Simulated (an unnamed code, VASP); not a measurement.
# MoS2 in VASP and in the unnamed code

POSCAR

```
MoS2
1.0
    3.3112247093      0.0000000000      0.0000000000
   -1.6556123546      2.8676047159      0.0000000000
    0.0000000000      0.0000000000     30.5725179208
Mo S
1 2
Direct
    0.3333333333      0.6666666667      0.2943820337
    0.6666666667      0.3333333333      0.3439269610
    0.6666666667      0.3333333333      0.2448371064
```

INCAR.step1

```
SYSTEM = MoS2
ALGO     = Normal         ! electronic algorithm
DIPOL    = 0.5 0.5 0.294
EDIFF    = 1E-5           ! SCF threshold, eV
ENCUT    = 400            ! plane-wave cutoff, eV
GGA      = PE             ! functional
GGA_COMPAT= .FALSE.      
IDIPOL   = 3            
ISIF     = 2              ! what is computed and relaxed
ISMEAR   = 0              ! smearing method
LASPH    = .TRUE.         ! aspherical terms in the spheres
LDIPOL   = .TRUE.       
LREAL    = .FALSE.        ! projectors in reciprocal space
LWAVE    = .TRUE.         ! write WAVECAR
NBANDS   = 20             ! bands
NELM     = 120            ! most SCF steps
NELMDL   = -8           
PREC     = Accurate       ! precision mode
SIGMA    = 0.01           ! smearing width, eV
```

Contents of INCAR.step2:

```
SYSTEM = MoS2
ALGO     = Normal         ! electronic algorithm
DIPOL    = 0.5 0.5 0.294
EDIFF    = 1E-6           ! SCF threshold, eV
ENCUT    = 400            ! plane-wave cutoff, eV
GGA      = PE             ! functional
GGA_COMPAT= .FALSE.      
HFSCREEN = 0.2079         ! screening, 1/A
IDIPOL   = 3            
ISIF     = 2              ! what is computed and relaxed
ISMEAR   = 0              ! smearing method
ISTART   = 1            
LASPH    = .TRUE.         ! aspherical terms in the spheres
LCHARG   = .TRUE.         ! write CHGCAR
LDIPOL   = .TRUE.       
LELF     = .TRUE.         ! ELF
LHFCALC  = .TRUE.         ! exact exchange
LREAL    = .FALSE.        ! projectors in reciprocal space
LVACPOTAV= .TRUE.       
LVHAR    = .TRUE.       
LWAVE    = .FALSE.        ! write WAVECAR
NBANDS   = 20             ! bands
NELM     = 120            ! most SCF steps
PREC     = Accurate       ! precision mode
PRECFOCK = Normal       
SIGMA    = 0.01           ! smearing width, eV
```

Contents of KPOINTS:

```
k-points
0
G
  6 6 1
  0 0 0
```

Input for the unnamed code:

```yaml
crystal:
  lattice:
    - [3.3112247093, 0.0, 0.0]
    - [-1.6556123546, 2.8676047159, 0.0]
    - [0.0, 0.0, 30.5725179208]
  atoms:
    - { symbol: Mo, position: [0.3333333333, 0.6666666667, 0.2943820337] }
    - { symbol: S, position: [0.6666666667, 0.3333333333, 0.343926961] }
    - { symbol: S, position: [0.6666666667, 0.3333333333, 0.2448371064] }
  periodic: [true, true, false]
kpoints:
  mp_grid: { grid: [6, 6, 1] }
  band_path:
    path: [[0.0, 0.0, 0.0], [0.5, 0.0, 0.0], [0.3333333333, 0.3333333333, 0.0]]
    npoints: 1
hamiltonian:
  xc: hse06
scf:
  occupations: { method: fixed }
  n_extra_bands: 4
output:
  forces: true
  stress: true
  eigenvalues: true
```

Change from the starting cell: hydrostatic strain +4.0%.

Alike in both runs: task single point; functional HSE06; k mesh 6 × 6 × 1; no spin polarisation.

```csv
,VASP,unnamed code
version,VASP 6.6.1,unnamed code
potentials or method,"VASP PAW PBE potentials, release 64 (Mo_sv, S)","plane waves, PAW"
plane-wave cutoff (eV),400,420
occupations,"gaussian, width 0.01 eV",fixed
valence electrons in the cell,26,26
```

```tsv
	VASP	unnamed code	unnamed code less VASP
gap on the k mesh at the Fermi level (eV)	1.18	1.17	-0.014
rms of the force components (eV/Å)	0.147	0.136	-0.0109
```

Atom by atom the forces differ by 0.011 eV/Å (rms over components). The unnamed code's warnings: stress exchange threshold loose, stress scf threshold loose.

Time and hardware:

- unnamed code: 20 s of wall time on 1 NVIDIA H100 GPU, with 2 threads of an AMD EPYC 7R13 (Zen 3).

Each time is that of a single run on a shared host, so it is rough. A time includes anything else that the run computed. The unnamed code was a development build.
